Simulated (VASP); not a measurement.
# Ag in VASP: single point with PBE

Aim: the single point of Ag with PBE.

Everything below comes from runs of VASP 6.6.1. Logs are shortened: lines on timing, memory, paths and dates and some standing lists are left out, and cuts for length are marked.

### 1 The cell of the first run

The cell holds a slab with vacuum, 6 atoms: a = 3.003 Å, b = 3.003 Å, c = 33.269 Å, α = 90.00°, β = 90.00°, γ = 120.00°.

### 2 Single point, PBE

INCAR reads:

```
PREC = Accurate
ENCUT = 400
EDIFF = 1E-6
ISMEAR = 1
SIGMA = 0.1
LREAL = False
LASPH = True
NELM = 120
ALGO = Normal
ISIF = 2
LWAVE = False
LCHARG = False
LDIPOL = True
IDIPOL = 3
DIPOL = 0.5 0.5 0.643
GGA = PE
NBANDS = 42
GGA_COMPAT = False
NELMDL = -8
```

KPOINTS reads:

```
regular mesh
0
Gamma
  15 15 1
```

POSCAR reads:

```
Ag
1.0
    3.0028735721      0.0000000291      0.0000000000
   -1.5014368113      2.6005647833      0.0000000000
    0.0000000000      0.0000000000     33.2693273396
Ag
6
Direct
    0.6666666667      0.3333333333      0.4663443824
    0.3333333333      0.6666666667      0.5377902461
    0.0000000000      0.0000000000      0.6083888733
    0.6666666667      0.3333333333      0.6788030314
    0.3333333333      0.6666666667      0.7491282200
    0.0000000000      0.0000000000      0.8192112388
```

Potentials or basis: VASP PAW PBE potentials, release 64 (Ag).

Command:

```sh
> cat potpaw_PBE.64/Ag/POTCAR > POTCAR
> mpirun -np 1 vasp_std > vasp.out
```

OUTCAR:

```text
PREC = Accurate
   ENCUT = 400
   EDIFF = 1E-6
   ISMEAR = 1
   LREAL = False
   LASPH = True
   NELM = 120
   ISIF = 2
   GGA = PE
   NELMDL = -8

 ion  position               nearest neighbor table
   1  0.667  0.333  0.466-   2 2.94   2 2.94   2 2.94
   2  0.333  0.667  0.538-   3 2.92   3 2.92   3 2.92   1 2.94   1 2.94   1 2.94
   3  0.000  0.000  0.608-   4 2.91   4 2.91   4 2.91   2 2.92   2 2.92   2 2.92
   4  0.667  0.333  0.679-   5 2.91   5 2.91   5 2.91   3 2.91   3 2.91   3 2.91
   5  0.333  0.667  0.749-   6 2.91   6 2.91   6 2.91   4 2.91   4 2.91   4 2.91
   6  0.000  0.000  0.819-   5 2.91   5 2.91   5 2.91

  LATTYP: Found a hexagonal cell.
 ALAT       =     3.0028735721
 C/A-ratio  =    11.0791635215

  Lattice vectors:

 A1 = (   3.0028735721,   0.0000000291,   0.0000000000)
 A2 = (  -1.5014368113,   2.6005647833,   0.0000000000)
 A3 = (   0.0000000000,   0.0000000000,  33.2693273396)

Analysis of symmetry for initial positions (statically):
=====================================================================
 Subroutine PRICEL returns:
 Original cell was already a primitive cell.

 Routine SETGRP: Setting up the symmetry group for a
 hexagonal supercell.

 Subroutine GETGRP returns: Found  6 space group operations
 (whereof  6 operations were pure point group operations)
 out of a pool of 24 trial point group operations.

The static configuration has the point symmetry C_3v.

Analysis of symmetry for dynamics (positions and initial velocities):
=====================================================================
 Subroutine PRICEL returns:
 Original cell was already a primitive cell.

 Routine SETGRP: Setting up the symmetry group for a
 hexagonal supercell.

 Subroutine GETGRP returns: Found  6 space group operations
 (whereof  6 operations were pure point group operations)
 out of a pool of 24 trial point group operations.

The dynamic configuration has the point symmetry C_3v.

 Subroutine INISYM returns: Found  6 space group operations
 (whereof  6 operations are pure point group operations),
 and found     1 'primitive' translations

----------------------------------------------------------------------------------------

                                     Primitive cell

  volume of cell :     259.8057

  direct lattice vectors                    reciprocal lattice vectors
     3.002873572  0.000000029  0.000000000     0.333014351  0.192265930  0.000000000
    -1.501436811  2.600564783  0.000000000    -0.000000004  0.384531853  0.000000000
     0.000000000  0.000000000 33.269327340     0.000000000  0.000000000  0.030057716

  length of vectors
     3.002873572  3.002873572 33.269327340     0.384531853  0.384531853  0.030057716

  position of ions in fractional coordinates (direct lattice)
     0.666666667  0.333333333  0.466344382
     0.333333333  0.666666667  0.537790246
     0.000000000  0.000000000  0.608388873
     0.666666667  0.333333333  0.678803031
     0.333333333  0.666666667  0.749128220
     0.000000000  0.000000000  0.819211239

  ion indices of the primitive-cell ions
   primitive index   ion index
                 1           1
                 2           2
                 3           3
                 4           4
                 5           5
                 6           6

----------------------------------------------------------------------------------------

 KPOINTS: regular mesh

Automatic generation of k-mesh.
 Grid dimensions read from file:
 generate k-points for:   15   15    1

 Generating k-lattice:

  Cartesian coordinates                     Fractional coordinates (reciprocal lattice)
     0.022200957  0.012817729  0.000000000     0.066666667  0.000000000  0.000000000
    -0.000000000  0.025635457  0.000000000     0.000000000  0.066666667  0.000000000
     0.000000000  0.000000000  0.030057716     0.000000000  0.000000000  1.000000000

  Length of vectors
     0.025635457  0.025635457  0.030057716

  Shift w.r.t. Gamma in fractional coordinates (k-lattice)
     0.000000000  0.000000000  0.000000000

 Subroutine IBZKPT returns following result:
 ===========================================

 Found     27 irreducible k-points:

 Following reciprocal coordinates:
            Coordinates               Weight
  0.000000  0.000000  0.000000      1.000000
  0.066667  0.000000  0.000000      6.000000
  0.133333  0.000000  0.000000      6.000000
  0.200000 -0.000000  0.000000      6.000000
  0.266667  0.000000  0.000000      6.000000
  0.333333  0.000000  0.000000      6.000000
[... 16 lines left out ...]
  0.333333  0.200000  0.000000     12.000000
  0.400000  0.200000  0.000000      6.000000
 [... further k-points ...]
   k-points           NKPTS =     27   k-points in BZ     NKDIM =     27   number of bands    NBANDS=     42
   number of dos      NEDOS =    301   number of ions     NIONS =      6
   total plane-waves  NPLWV =  89600
   dimension x,y,z NGX =    20 NGY =   20 NGZ =  224
   dimension x,y,z NGXF=    40 NGYF=   40 NGZF=  448
   ions per type =               6
   NGX,Y,Z   is equivalent  to a cutoff of  11.07, 11.07, 11.19 a.u.
   NGXF,Y,Z  is equivalent  to a cutoff of  22.14, 22.14, 22.39 a.u.
 SYSTEM =  unknown system
   PREC   = accura    normal or accurate (medium, high low for compatibility)
   ISTART =      0    job   : 0-new  1-cont  2-samecut
   ICHARG =      2    charge: 1-file 2-atom 10-const
   ISPIN  =      1    spin polarized calculation?
   LNONCOLLINEAR =      F non collinear calculations
   LSORBIT =      F    spin-orbit coupling
   LASPH  =      T    aspherical Exc in radial PAW
   ENCUT  =  400.0 eV  29.40 Ry    5.42 a.u.   4.90  4.90 54.25*2*pi/ulx,y,z
   NELM   =    120;   NELMIN=  2; NELMDL= -8     # of ELM steps
   EDIFF  = 0.1E-05   stopping-criterion for ELM
   LREAL  =      F    real-space projection
   EDIFFG = 0.1E-04   stopping-criterion for IOM
   NSW    =      0    number of steps for IOM
   IBRION =     -1    ionic relax: 0-MD 1-quasi-New 2-CG
   NFREE  =      0    steps in history (QN), initial steepest desc. (CG)
   ISIF   =      2    stress and relaxation
   ISYM   =      2    0-nonsym 1-usesym 2-fastsym
   POTIM  = 0.5000    time-step for ionic-motion
   TEBEG  =    0.0;   TEEND  =   0.0 temperature during run
   PSTRESS=    0.0 pullay stress
   NELECT =      66.0000    total number of electrons
   NUPDOWN=      -1.0000    fix difference up-down
   EMIN   =  10.00;   EMAX   =-10.00  energy-range for DOS
   EFERMI =   0.00;   METHOD = LEGACY
   ISMEAR =     1;   SIGMA  =   0.10  broadening in eV -4-tet -1-fermi 0-gaus
   EFERMI_NEDOS =   21; number of points for ismear=-14 and -15
   IALGO  =     38    algorithm
   IMIX   =      4    mixing-type and parameters
     AMIX     =   0.40;   BMIX     =  1.00
     AMIX_MAG =   1.60;   BMIX_MAG =  1.00
  volume/ion in A,a.u.               =      43.30       292.21
  Fermi-wavevector in a.u.,A,eV,Ry     =   1.036828  1.959320 14.626420  1.075012
  Thomas-Fermi vector in A             =   2.171237
   LORBIT       =      0    0 simple, 1 ext, 2 COOP (PROOUT), +10 PAW based schemes
   GGA     = PE    functional components
   LHFCALC =     F    Hartree Fock is set to
   AEXX    =    0.0000 exact exchange contribution
   IVDW    =     0    specifies the selected vdW correction
   LEPSILON=     F    determine dielectric tensor
   LRPA    =     F    only Hartree local field effects (RPA)
 non-spin polarized calculation
 Methfessel and Paxton  Order N= 1 SIGMA  =   0.10
  energy-cutoff  :      400.00
  volume of cell :      259.81
 maximum number of plane-waves:      4803
 NGX is ok and might be reduce to    20

 dipolmoment           0.000000      0.000000      0.001049 electrons x Angstroem

 number of electron      66.0000008 magnetization

 dipolmoment           0.000000      0.000000     -0.000985 electrons x Angstroem

 Free energy of the ion-electron system (eV)
  ---------------------------------------------------
  ext. energy  EPLUGINS =         0.00000000
  ---------------------------------------------------
  free energy    TOTEN  =       -15.50666188 eV

  energy without entropy =      -15.50693791  energy(sigma->0) =      -15.50675389

 E-fermi :   0.6406     XC(G=0):  -5.5122

 val. band max:        0.6331544084   @ k =   0.3333   0.2000   0.0000
 cond. band min:       0.6701992896   @ k =   0.3333   0.0667   0.0000
 fundamental gap:      0.0370448812
 Fermi energy:         0.6406233907

 k-point     1 :       0.0000    0.0000    0.0000
  band No.  band energies     occupation
      1      -6.4616      2.00000
      2      -5.9245      2.00000
      3      -5.3160      2.00000
      4      -5.2840      2.00000
      5      -5.0412      2.00000
      6      -4.9514      2.00000
[... 34 lines left out ...]
     41       5.5447      0.00000
     42       6.4472      0.00000

 k-point     2 :       0.0667    0.0000    0.0000
  band No.  band energies     occupation
      1      -6.3512      2.00000
      2      -5.8193      2.00000
      3      -5.2307      2.00000
      4      -5.2114      2.00000
      5      -4.9657      2.00000
      6      -4.8724      2.00000
[... 34 lines left out ...]
     41       5.6255      0.00000
     42       6.5395      0.00000

 k-point     3 :       0.1333    0.0000    0.0000
  band No.  band energies     occupation
      1      -6.0364      2.00000
      2      -5.5298      2.00000
      3      -5.0517      2.00000
      4      -4.9842      2.00000
      5      -4.7688      2.00000
      6      -4.6730      2.00000
[... 897 lines left out ...]
      4      -4.7200      2.00000
      5      -4.6683      2.00000
      6      -4.6001      2.00000
[... 34 lines left out ...]
     41       6.8718      0.00000
     42       7.4128      0.00000

 k-point    24 :       0.4000    0.2000    0.0000
  band No.  band energies     occupation
      1      -5.0589      2.00000
      2      -4.9022      2.00000
      3      -4.7976      2.00000
      4      -4.7703      2.00000
      5      -4.6759      2.00000
      6      -4.6131      2.00000
[... 34 lines left out ...]
     41       6.7292      0.00000
     42       7.3788      0.00000

 [... further k-points ...]

------------------------ aborting loop because EDIFF is reached ----------------------------------------

 vacuum level on the upper side and lower side of the slab       (xc-potential included)        -0.016         0.006

  FORCE on cell =-STRESS in cart. coord.  units (eV):
  Direction    XX          YY          ZZ          XY          YZ          ZX
  --------------------------------------------------------------------------------------
  -------------------------------------------------------------------------------------
  Total       -3.3584327     -3.3584327     -0.4379738      0.0000000     -0.0000000      0.0000000
  in kB      -20.7108771    -20.7108771     -2.7009094      0.0000000     -0.0000000      0.0000000
  external PRESSURE =     -14.7075545 kB  Pullay stress =       0.0000000 kB

 VOLUME and BASIS-vectors are now :
 -----------------------------------------------------------------------------
  energy-cutoff  :      400.00
  volume of cell :      259.81
      direct lattice vectors                 reciprocal lattice vectors
     3.002873572  0.000000029  0.000000000     0.333014351  0.192265930  0.000000000
    -1.501436811  2.600564783  0.000000000    -0.000000004  0.384531853  0.000000000
     0.000000000  0.000000000 33.269327340     0.000000000  0.000000000  0.030057716

 POSITION                                       TOTAL-FORCE (eV/Angst)
 -----------------------------------------------------------------------------------
      1.50144      0.86685     15.51496         0.000000      0.000000      0.104352
     -0.00000      1.73371     17.89192         0.000000      0.000000     -0.092448
      0.00000      0.00000     20.24069         0.000000     -0.000000     -0.039260
      1.50144      0.86685     22.58332        -0.000000     -0.000000      0.009076
     -0.00000      1.73371     24.92299        -0.000000      0.000000      0.009851
      0.00000      0.00000     27.25461         0.000000     -0.000000      0.008429
 -----------------------------------------------------------------------------------
    total drift:                                0.000000      0.000000      0.000625

  FREE ENERGIE OF THE ION-ELECTRON SYSTEM (eV)
  ---------------------------------------------------
  free  energy   TOTEN  =       -15.5066618753 eV

  energy  without entropy=      -15.5069379118  energy(sigma->0) =      -15.50675389

 vacuum level on the upper side and lower side of the slab         5.046         5.068
```

Wall time 11 min (1 thread of Intel Xeon 8259CL, shared host); peak memory 0.37 GiB.

Results:

```
Free energy            : -15.5067 eV
Largest force          : 0.104 eV/Å
Band gap on the k mesh : zero (bands 33 and 34 overlap by 5.78 eV)
```

Forces on the atoms (eV/Å):
```
Ag   0.000  0.000  0.104
Ag   0.000  0.000 -0.092
Ag   0.000  0.000 -0.039
Ag   0.000  0.000  0.009
Ag   0.000  0.000  0.010
Ag   0.000  0.000  0.008
```

Levels at points of the mesh, in eV from the Fermi level:
```csv
k point,band 31,band 32,band 33,band 34,band 35,band 36,band 37,band 38
"(0.00, 0.00, 0.00)",-3.10,-3.10,-2.96,-2.96,-2.01,-0.25,0.48,4.00
```

The gap in the log of VASP goes by the Fermi energy; the results here count the filled bands.